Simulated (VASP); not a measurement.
# Bi2Se3 in VASP: single point with PBEsol

Aim: the single point of Bi2Se3 with PBEsol.

Program: VASP 6.6.1. These are calculated values, not measurements. Logs are shortened: lines on timing, memory, paths and dates and some standing lists are left out, and cuts for length are marked.

## Step 1: The cell of the first run

The cell holds a slab with vacuum, 15 atoms: a = 4.129 Å, b = 4.129 Å, c = 41.990 Å, α = 90.00°, β = 90.00°, γ = 60.00°.

## Step 2: Single point, PBEsol

The input, INCAR:

```
SYSTEM = Bi2Se3
  ALGO = Normal
  DIPOL = 0.5 0.5 0.500
  EDIFF = 1E-6
  ENCUT = 400
  GGA = PS
  GGA_COMPAT = .FALSE.
  IDIPOL = 3
  ISIF = 2
  ISMEAR = 0
  LASPH = .TRUE.
  LCHARG = .FALSE.
  LDIPOL = .TRUE.
  LREAL = .FALSE.
  LWAVE = .FALSE.
  NBANDS = 85
  NELM = 120
  NELMDL = -8
  PREC = Accurate
  SIGMA = 0.1
```

The input, KPOINTS:

```
k-points
0
G
  6 6 1
  0 0 0
```

The input, POSCAR:

```
Bi2Se3
1.0
    4.1294663027      0.0000000003      0.0000000000
    2.0647331511      3.5762227224      0.0000000000
    0.0000000000      0.0000000000     41.9895447040
Bi Se
6 9
Direct
    0.3333333333      0.3333333333      0.2278383740
    1.0000000000      1.0000000000      0.3189495088
    1.0000000000      1.0000000000      0.4544272887
    0.6666666667      0.6666666667      0.5455704295
    0.6666666667      0.6666666667      0.6810516828
    0.3333333333      0.3333333333      0.7721648557
    1.0000000000      1.0000000000      0.1908943398
    0.6666666667      0.6666666667      0.2735661239
    0.6666666667      0.6666666667      0.4170243943
    0.3333333333      0.3333333333      0.3564768649
    0.3333333333      0.3333333333      0.4999993854
    0.3333333333      0.3333333333      0.6435234759
    1.0000000000      1.0000000000      0.5829737773
    1.0000000000      1.0000000000      0.7264326256
    0.6666666667      0.6666666667      0.8091068735
```

Potentials or basis: VASP PAW PBE potentials, release 64 (Bi_d, Se).

Started as:

```sh
> cat potpaw_PBE.64/Bi_d/POTCAR potpaw_PBE.64/Se/POTCAR > POTCAR
> mpirun -np 1 vasp_std > vasp.out
```

OUTCAR:

```text
SYSTEM = Bi2Se3
   EDIFF = 1E-6
   ENCUT = 400
   GGA = PS
   ISIF = 2
   ISMEAR = 0
   LASPH = .TRUE.
   LREAL = .FALSE.
   NELM = 120
   NELMDL = -8
   PREC = Accurate

 ion  position               nearest neighbor table
   1  0.333  0.333  0.228-   7 2.84   7 2.84   7 2.84   8 3.06   8 3.06   8 3.06
   2  0.000  0.000  0.319-  10 2.86  10 2.86  10 2.86   8 3.05   8 3.05   8 3.05
   3  0.000  0.000  0.454-   9 2.85   9 2.85   9 2.85  11 3.06  11 3.06  11 3.06
   4  0.667  0.667  0.546-  13 2.85  13 2.85  13 2.85  11 3.06  11 3.06  11 3.06
   5  0.667  0.667  0.681-  12 2.86  12 2.86  12 2.86  14 3.05  14 3.05  14 3.05
   6  0.333  0.333  0.772-  15 2.84  15 2.84  15 2.84  14 3.06  14 3.06  14 3.06
   7  0.000  0.000  0.191-   1 2.84   1 2.84   1 2.84
   8  0.667  0.667  0.274-   2 3.05   2 3.05   2 3.05   1 3.06   1 3.06   1 3.06
   9  0.667  0.667  0.417-   3 2.85   3 2.85   3 2.85
  10  0.333  0.333  0.356-   2 2.86   2 2.86   2 2.86
  11  0.333  0.333  0.500-   4 3.06   4 3.06   4 3.06   3 3.06   3 3.06   3 3.06
  12  0.333  0.333  0.644-   5 2.86   5 2.86   5 2.86
  13  0.000  0.000  0.583-   4 2.85   4 2.85   4 2.85
  14  0.000  0.000  0.726-   5 3.05   5 3.05   5 3.05   6 3.06   6 3.06   6 3.06
  15  0.667  0.667  0.809-   6 2.84   6 2.84   6 2.84

  LATTYP: Found a hexagonal cell.
 ALAT       =     4.1294663027
 C/A-ratio  =    10.1682739671

  Lattice vectors:

 A1 = (  -2.0647331511,  -3.5762227224,   0.0000000000)
 A2 = (   4.1294663027,   0.0000000003,   0.0000000000)
 A3 = (   0.0000000000,   0.0000000000,  41.9895447040)

Analysis of symmetry for initial positions (statically):
=====================================================================
 Subroutine PRICEL returns:
 Original cell was already a primitive cell.

 Routine SETGRP: Setting up the symmetry group for a
 hexagonal supercell.

 Subroutine GETGRP returns: Found 12 space group operations
 (whereof  6 operations were pure point group operations)
 out of a pool of 24 trial point group operations.

The static configuration has the point symmetry C_3v.
 The point group associated with its full space group is D_3d.

Analysis of symmetry for dynamics (positions and initial velocities):
=====================================================================
 Subroutine PRICEL returns:
 Original cell was already a primitive cell.

 Routine SETGRP: Setting up the symmetry group for a
 hexagonal supercell.

 Subroutine GETGRP returns: Found 12 space group operations
 (whereof  6 operations were pure point group operations)
 out of a pool of 24 trial point group operations.

The dynamic configuration has the point symmetry C_3v.
 The point group associated with its full space group is D_3d.
[... 132 lines left out ...]
   GGA     = PS    functional components
   LHFCALC =     F    Hartree Fock is set to
   AEXX    =    0.0000 exact exchange contribution
   IVDW    =     0    specifies the selected vdW correction
   LEPSILON=     F    determine dielectric tensor
   LRPA    =     F    only Hartree local field effects (RPA)
 non-spin polarized calculation
 Gauss-broadening in eV      SIGMA  =   0.10
  energy-cutoff  :      400.00
  volume of cell :      620.10
 maximum number of plane-waves:     11321
   NGX = 13   NGY = 13   NGZ =137

 number of electron     144.0000000 magnetization

 dipolmoment           0.000000      0.000000      0.002805 electrons x Angstroem

 Free energy of the ion-electron system (eV)
  ---------------------------------------------------
  ext. energy  EPLUGINS =         0.00000000
  ---------------------------------------------------
  free energy    TOTEN  =       -66.05566480 eV

  energy without entropy =      -66.05547650  energy(sigma->0) =      -66.05557065

 E-fermi :   1.6242     XC(G=0):  -6.8648

 val. band max:        1.4564844576   @ k =   0.0000   0.0000   0.0000
 cond. band min:       1.7918797356   @ k =   0.0000   0.0000   0.0000
 fundamental gap:      0.3353952780
 Fermi energy:         1.6241834776

 k-point     1 :       0.0000    0.0000    0.0000
  band No.  band energies     occupation
      1     -21.4336      2.00000
      2     -21.4336      2.00000
      3     -21.4214      2.00000
      4     -21.4195      2.00000
      5     -21.4195      2.00000
      6     -21.4192      2.00000
[... 598 lines left out ...]
     83       5.5122      0.00000
     84       5.5370      0.00000
 [bands above 84 left out]

------------------------ aborting loop because EDIFF is reached ----------------------------------------

 vacuum level on the upper side and lower side of the slab       (xc-potential included)        -0.121        -0.154

  FORCE on cell =-STRESS in cart. coord.  units (eV):
  Direction    XX          YY          ZZ          XY          YZ          ZX
  --------------------------------------------------------------------------------------
  -------------------------------------------------------------------------------------
  Total       -0.3597373     -0.3597373     -0.0339939     -0.0000000      0.0000000      0.0000000
  in kB       -0.9294722     -0.9294722     -0.0878318     -0.0000000      0.0000000      0.0000000
  external PRESSURE =      -0.6489254 kB  Pullay stress =       0.0000000 kB

 VOLUME and BASIS-vectors are now :
 -----------------------------------------------------------------------------
  energy-cutoff  :      400.00
  volume of cell :      620.10
      direct lattice vectors                 reciprocal lattice vectors
     4.129466303  0.000000000  0.000000000     0.242162044 -0.139812321  0.000000000
     2.064733151  3.576222722  0.000000000    -0.000000000  0.279624642  0.000000000
     0.000000000  0.000000000 41.989544704     0.000000000  0.000000000  0.023815452

 POSITION                                       TOTAL-FORCE (eV/Angst)
 -----------------------------------------------------------------------------------
      2.06473      1.19207      9.56683        -0.000000      0.000000      0.008981
      0.00000      0.00000     13.39254         0.000000     -0.000000     -0.014697
      0.00000      0.00000     19.08119         0.000000      0.000000      0.012756
      4.12947      2.38415     22.90825        -0.000000     -0.000000     -0.012756
      4.12947      2.38415     28.59705        -0.000000      0.000000      0.014697
      2.06473      1.19207     32.42285         0.000000     -0.000000     -0.008981
      0.00000      0.00000      8.01557         0.000000      0.000000     -0.014768
      4.12947      2.38415     11.48692        -0.000000     -0.000000      0.003652
      4.12947      2.38415     17.51066         0.000000      0.000000     -0.019104
      2.06473      1.19207     14.96830         0.000000      0.000000      0.020035
      2.06473      1.19207     20.99475         0.000000     -0.000000      0.000000
      2.06473      1.19207     27.02126         0.000000     -0.000000     -0.020035
      0.00000      0.00000     24.47880        -0.000000      0.000000      0.019104
      0.00000      0.00000     30.50258         0.000000      0.000000     -0.003652
      4.12947      2.38415     33.97403        -0.000000     -0.000000      0.014768
 -----------------------------------------------------------------------------------
    total drift:                               -0.000000     -0.000000      0.341167

  FREE ENERGIE OF THE ION-ELECTRON SYSTEM (eV)
  ---------------------------------------------------
  free  energy   TOTEN  =       -66.0556647980 eV

  energy  without entropy=      -66.0554764960  energy(sigma->0) =      -66.05557065

 vacuum level on the upper side and lower side of the slab         6.917         6.884
```

stdout:

```text
POSCAR found type information on POSCAR BiSe
 POSCAR found :  2 types and      15 ions
 scaLAPACK will be used
 -----------------------------------------------------------------------------
|                                                                             |
|                                                                             |
|     You enforced a specific xc type in the INCAR file but a different       |
|     I HOPE YOU KNOW WHAT YOU ARE DOING!                                     |
|                                                                             |
 -----------------------------------------------------------------------------

 LDA part: xc-table for (Slater+PW92), standard interpolation
 POSCAR, INCAR and KPOINTS ok, starting setup
 FFT: planning ... GRIDC
 FFT: planning ... GRID_SOFT
 FFT: planning ... GRID
 WAVECAR not read
 entering main loop
```

Wall time 15 min (1 thread of Oxide Virtual Turin-like, shared host); peak memory 0.55 GiB.

Results:

| Quantity | Value |
| --- | --- |
| Free energy | -66.0557 eV |
| Largest force | 0.020 eV/Å |
| Band gap on the k mesh | 0.34 eV |

Forces on the atoms (eV/Å):
```
Bi   0.000  0.000  0.009
Bi   0.000  0.000 -0.015
Bi   0.000  0.000  0.013
Bi   0.000  0.000 -0.013
Bi   0.000  0.000  0.015
Bi   0.000  0.000 -0.009
Se   0.000  0.000 -0.015
Se   0.000  0.000  0.004
Se   0.000  0.000 -0.019
Se   0.000  0.000  0.020
Se   0.000  0.000  0.000
Se   0.000  0.000 -0.020
Se   0.000  0.000  0.019
Se   0.000  0.000 -0.004
Se   0.000  0.000  0.015
```

Caveat: the PAW data sets were made with another functional, which shifts forces and pressure a little; spin-orbit coupling is left out, which moves the levels of the heavy elements.
